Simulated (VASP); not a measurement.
Write the native input for VASP 6.6.1 that does the following.

```
Task                   : single point
Functional             : PBEsol
Potentials or basis    : VASP PAW PBE potentials, release 64 (Hg_sv_GW, S)
Cutoff                 : 550 eV
k mesh                 : 9 × 9 × 4
Occupations            : gaussian, width 0.02 eV
Spin                   : no spin polarisation
Dipole correction      : no
Further INCAR settings : ALGO = Normal; EDIFF = 1e-06; NBANDS = 48
```

The structure of HgS lies in POSCAR:

```
HgS
1.0
    4.1388774191      0.0000000000      0.0000000000
   -2.0694387096      3.5843729881      0.0000000000
    0.0000000000      0.0000000000      9.4077531056
Hg S
3 3
Direct
    0.7101265002      0.0000000000      0.6666666667
    0.0000000000      0.7101265002      0.3333333333
    0.2898734998      0.2898734998      0.0000000000
    0.4998006935      0.0000000000      0.1666666667
    0.0000000000      0.4998006935      0.8333333333
    0.5001993065      0.5001993065      0.5000000000
```

These files were run (other wordings do the same):

INCAR

```
SYSTEM = HgS
ALGO = Normal ; EDIFF = 1E-6
ENCUT = 550 ; GGA = PS
GGA_COMPAT = .FALSE. ; ISIF = 2
ISMEAR = 0 ; LASPH = .TRUE.
LCHARG = .FALSE. ; LREAL = .FALSE.
LWAVE = .FALSE. ; NBANDS = 48
NELM = 120 ; PREC = Accurate
SIGMA = 0.02
```

KPOINTS

```
k-points
0
G
  9 9 4
  0 0 0
```

Potentials or basis: VASP PAW PBE potentials, release 64 (Hg_sv_GW, S).

Launch:

```bash
$ cat potpaw_PBE.64/Hg_sv_GW/POTCAR potpaw_PBE.64/S/POTCAR > POTCAR
$ mpirun -np 1 vasp_std > vasp.out
```

Results of the run:

- Pressure: -0.2 GPa
- Largest force: 0.013 eV/Å
- Band gap on the k mesh: 1.25 eV (least direct gap 1.28 eV)

Caveat: the PAW data sets were made with another functional, which shifts forces and pressure a little; spin-orbit coupling is left out, which moves the levels of the heavy elements.

It took 5.7 min on 1 thread of Intel(R) Xeon(R) Platinum 8259CL CPU @ 2.50GHz (Skylake/Cascade Lake), with other jobs on the host, peak memory 0.43 GiB.
